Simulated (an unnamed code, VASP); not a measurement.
**One calculation of Ir, two programs**

Contents of POSCAR:

```
Ir
1.0
    2.7270384263      0.0000000000      0.0000000000
   -1.3635192131      2.3616845542      0.0000000000
    0.0000000000      0.0000000000      4.4224035142
Ir
2
Direct
    0.6666666667      0.3333333333      0.7500000000
    0.3333333333      0.6666666667      0.2500000000
```

Contents of INCAR.step1:

```
SYSTEM = Ir
  PREC = Accurate
  ENCUT = 550
  ISMEAR = 0
  SIGMA = 0.1
  LREAL = .FALSE.
  LASPH = .TRUE.
  NELM = 120
  GGA = PE
  ALGO = Normal
  EDIFF = 1E-5
  LWAVE = .TRUE.
  LCHARG = .FALSE.
  GGA_COMPAT = .FALSE.
  IBRION = 2
  ISIF = 3
  EDIFFG = -0.005
  NELMIN = 4
  NSW = 100
```

Contents of INCAR.step2:

```
SYSTEM = Ir
  PREC = Accurate
  ENCUT = 550
  EDIFF = 1E-7
  ISMEAR = 0
  SIGMA = 0.1
  LREAL = .FALSE.
  LASPH = .TRUE.
  NELM = 120
  ALGO = Normal
  ISIF = 3
  LWAVE = .FALSE.
  LCHARG = .FALSE.
  METAGGA = R2SCAN
  LMIXTAU = .TRUE.
  IBRION = 2
  NSW = 100
  EDIFFG = -0.01
  ISTART = 1
  GGA_COMPAT = .FALSE.
  NELMIN = 4
```

KPOINTS

```
Automatic mesh
0
G
  18 18 10
  0 0 0
```

Input for the unnamed code:

```yaml
crystal:
  lattice:
    - [2.7270384263, 0.0, 0.0]
    - [-1.3635192131, 2.3616845542, 0.0]
    - [0.0, 0.0, 4.4224035142]
  atoms:
    - { symbol: Ir, position: [0.6666666667, 0.3333333333, 0.75] }
    - { symbol: Ir, position: [0.3333333333, 0.6666666667, 0.25] }
basis:
  ecutwfc: 500
kpoints:
  mp_grid: { grid: [18, 18, 10] }
hamiltonian:
  xc: r2scan
scf:
  occupations: { method: gaussian, width: 0.1 }
output:
  forces: true
  stress: true
  eigenvalues: true
relax:
  adjacent_minimum: "off"
  f_tol: 0.01
  max_steps: 80
  cell: { stress_tol: 0.05 }
```

Alike in both runs: task relaxation of cell and atoms; functional r2SCAN; k mesh 18 × 18 × 10; occupations gaussian, width 0.1 eV; no spin polarisation.

```csv
,VASP,unnamed code
version,VASP 6.6.1,unnamed code
potentials or method,"VASP PAW PBE potentials, release 64 (Ir)","scalar-relativistic, plane waves, PAW"
plane-wave cutoff (eV),550,500
valence electrons in the cell,18,34
```

|  | VASP | unnamed code | unnamed code less VASP |
| --- | --- | --- | --- |
| gap on the k mesh at the Fermi level, each at its own relaxed structure (eV) | none | none | - |
| relaxed volume (Å³/atom) | 14.35 | 14.26 | -0.092 |
| relaxed length of the cell vector where the two differ most in proportion (Å) | 4.434 | 4.422 | -0.0117 |

VASP's potentials were made for PBE, not for r2SCAN. A gap of «none» marks a metal or a gap that the smearing closes. VASP's potentials hold 18 valence electrons a cell and the unnamed code's 34, so a difference there can come from the potentials and not from the codes.

Spin-orbit coupling is off throughout.
